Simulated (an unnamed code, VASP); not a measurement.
# One calculation of Au, two programs

Contents of INCAR:

```
ALGO = Normal
EDIFF = 1E-6
ENCUT = 400
GGA = PS
GGA_COMPAT = False
ISIF = 2
ISMEAR = 1
LASPH = True
LCHARG = True
LELF = True
LREAL = False
LVHAR = True
LWAVE = False
NBANDS = 96
NELM = 120
PREC = Accurate
SIGMA = 0.1
```

File KPOINTS:

```
k-points
0
Gamma
  3 3 3
```

POSCAR

```
Au
1.0
   -4.1583739400      4.1583739400      4.1583739400
    4.1583739400     -4.1583739400      4.1583739400
    4.1583739400      4.1583739400     -4.1583739400
Au
15
Direct
    0.1187128000      0.2467611200      0.1287326400
   -0.0192905600      0.2467617800      0.7263802400
    0.0162722900      0.4967378600      0.4810331300
    0.0018099300      0.7468340800      0.2455718100
    0.2298796000     -0.0082541200      0.7627210400
    0.2756659100      0.2467632900      0.5288072800
    0.2487576500      0.7467534000     -0.0013278000
    0.4869871200     -0.0327546100      0.4808158100
    0.5212672200      0.2467648800      0.2665998200
    0.4848998800      0.5017796500      0.0177310800
    0.5017384300      0.7466961400      0.7454975700
    0.7662818600     -0.0032225200      0.2310592000
    0.7190531600      0.2467646200     -0.0282968300
    0.7665086900      0.5262885600      0.7603387800
    0.7487632800      0.7467671600      0.4986766400
```

Input for the unnamed code:

```yaml
crystal:
  lattice:
    - [-4.15837394, 4.15837394, 4.15837394]
    - [4.15837394, -4.15837394, 4.15837394]
    - [4.15837394, 4.15837394, -4.15837394]
  atoms:
    - { symbol: Au, position: [0.1187128, 0.24676112, 0.12873264] }
    - { symbol: Au, position: [-0.01929056, 0.24676178, 0.72638024] }
    - { symbol: Au, position: [0.01627229, 0.49673786, 0.48103313] }
    - { symbol: Au, position: [0.00180993, 0.74683408, 0.24557181] }
    - { symbol: Au, position: [0.2298796, -0.00825412, 0.76272104] }
    - { symbol: Au, position: [0.27566591, 0.24676329, 0.52880728] }
    - { symbol: Au, position: [0.24875765, 0.7467534, -0.0013278] }
    - { symbol: Au, position: [0.48698712, -0.03275461, 0.48081581] }
    - { symbol: Au, position: [0.52126722, 0.24676488, 0.26659982] }
    - { symbol: Au, position: [0.48489988, 0.50177965, 0.01773108] }
    - { symbol: Au, position: [0.50173843, 0.74669614, 0.74549757] }
    - { symbol: Au, position: [0.76628186, -0.00322252, 0.2310592] }
    - { symbol: Au, position: [0.71905316, 0.24676462, -0.02829683] }
    - { symbol: Au, position: [0.76650869, 0.52628856, 0.76033878] }
    - { symbol: Au, position: [0.74876328, 0.74676716, 0.49867664] }
basis:
  ecutwfc: 420
  xc_grid: 2
hamiltonian:
  xc: pbesol
  pseudopotentials: { kind: paw, paw: { folder: soft_1 } }
kpoints:
  mp_grid: { grid: [3, 3, 3] }
scf:
  occupations: { method: methfessel_paxton, width: 0.1 }
  max_iter: 160
output:
  forces: true
  eigenvalues: true
checkpoint:
  write: "../q0.top.pbesol.run"
  compress: false
  write_wavefunctions: false
  write_every: 100000
```

Alike in both runs: task single point; functional PBEsol; k mesh 3 × 3 × 3; occupations methfessel-paxton of order 1, width 0.1 eV; no spin polarisation.

|  | VASP | unnamed code |
| --- | --- | --- |
| version | VASP 6.6.1 | unnamed code |
| potentials or method | VASP PAW PBE potentials, release 64 (Au) | plane-wave PAW DFT |
| plane-wave cutoff (eV) | 400 | 420 |
| valence electrons in the cell | 165 | 285 |

|  | VASP | unnamed code | unnamed code less VASP |
| --- | --- | --- | --- |
| rms of the force components (eV/Å) | 0.026 | 0.025 | -0.0011 |

VASP's potentials were made for PBE, not for PBEsol, and the unnamed code warns of the same on its side. Atom by atom the forces differ by 0.001 eV/Å (rms over components). With one functional, cell and mesh, what is left measures potentials, basis and numerics. VASP's potentials hold 165 valence electrons a cell and the unnamed code's 285, so a difference there can come from the potentials and not from the codes. The unnamed code's warnings: structure snapped to symmetry.

Neither program's run includes spin-orbit coupling.

How long it took:

|  | unnamed code | VASP |
| --- | --- | --- |
| wall time | 8.8 s | not given |
| run on | 8 threads | 1 core |
| processor | Intel Xeon Platinum 8259CL (Skylake/Cascade Lake) | virtual AMD Turin |
| launch command | `dft run input.yaml --threads 8 --pin off --max-ram 18841MiB --backend cpu --events-out ev --progress --plain --runs-dir out` | `mpirun -np 1 vasp_std > vasp.out` |

Each time is that of a single run on a host shared with other jobs, which can slow it. A time includes anything else that the run computed. The unnamed code was a development build. These times show the scale of the cost.
